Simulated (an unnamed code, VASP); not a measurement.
**AlNi in VASP and in the unnamed code**

INCAR

```
  ALGO = Fast
  EDIFF = 1E-6
  EDIFFG = -0.01
  ENCUT = 600
  GGA = PE
  IBRION = 2
  ISIF = 3
  ISMEAR = 0
  LASPH = T
  LCHARG = F
  LREAL = F
  LWAVE = F
  NELM = 80
  NSW = 100
  PREC = Accurate
  SIGMA = 0.1
```

Contents of KPOINTS:

```
k-points
0
Gamma
  24 24 14
```

POSCAR

```
AlNi
1.0
    2.6581247100      0.0000000000      0.0000000000
   -1.3290623600      2.3020035300      0.0000000000
    0.0000000000      0.0000000000      4.1948440200
Al Ni
1 1
Direct
    0.3333333300      0.6666666700      0.5000000000
    0.6666666700      0.3333333300      0.0000000000
```

Input for the unnamed code:

```yaml
crystal:
  lattice:
    - [2.65812471, 0.0, 0.0]
    - [-1.32906236, 2.30200353, 0.0]
    - [0.0, 0.0, 4.19484402]
  atoms:
    - { symbol: Al, position: [0.33333333, 0.66666667, 0.5] }
    - { symbol: Ni, position: [0.66666667, 0.33333333, 0.0] }
basis:
  ecutwfc: 420
kpoints:
  mp_grid: { grid: [24, 24, 14] }
hamiltonian:
  xc: pbe
scf:
  occupations: { method: gaussian, width: 0.1 }
output:
  forces: true
  stress: true
  eigenvalues: true
relax:
  adjacent_minimum: "off"
  f_tol: 0.01
  max_steps: 80
  cell: { stress_tol: 0.05 }
```

Alike in both runs: task relaxation of cell and atoms; functional PBE; k mesh 24 × 24 × 14; occupations gaussian, width 0.1 eV; no spin polarisation.

|  | VASP | unnamed code |
| --- | --- | --- |
| version | VASP 6.6.1 | unnamed code |
| potentials or method | VASP PAW PBE potentials, release 64 (Al, Ni) | scalar-relativistic, plane waves, PAW |
| plane-wave cutoff (eV) | 600 | 420 |
| valence electrons in the cell | 13 | 21 |

The unnamed code gave:

```
gap on the k mesh at the Fermi level, each at its own relaxed structure (eV)  : none
relaxed volume (Å³/atom)                                                      : 12.58
relaxed length of the cell vector where the two differ most in proportion (Å) : 2.759
```

Problem. Which values does VASP return?

Solution. gap on the k mesh at the Fermi level, each at its own relaxed structure (eV): none; relaxed volume (Å³/atom): 12.60; relaxed length of the cell vector where the two differ most in proportion (Å): 2.761.

A gap of «none» marks a metal or a gap that the smearing closes. VASP's potentials hold 13 valence electrons a cell and the unnamed code's 21, so a difference there can come from the potentials and not from the codes.

Time and hardware:

- unnamed code: 140 s of wall time on 1 thread of an AMD EPYC 7R43 (Zen 3), started by `dft run input.yaml --threads 1 --pin off --max-ram 2560MiB --backend cpu --events-out ev --progress --plain --runs-dir out`.

Each run was timed once on a shared host, so it is rough. The unnamed code's time covers its whole relaxation, of 8 steps. The unnamed code was a development build.
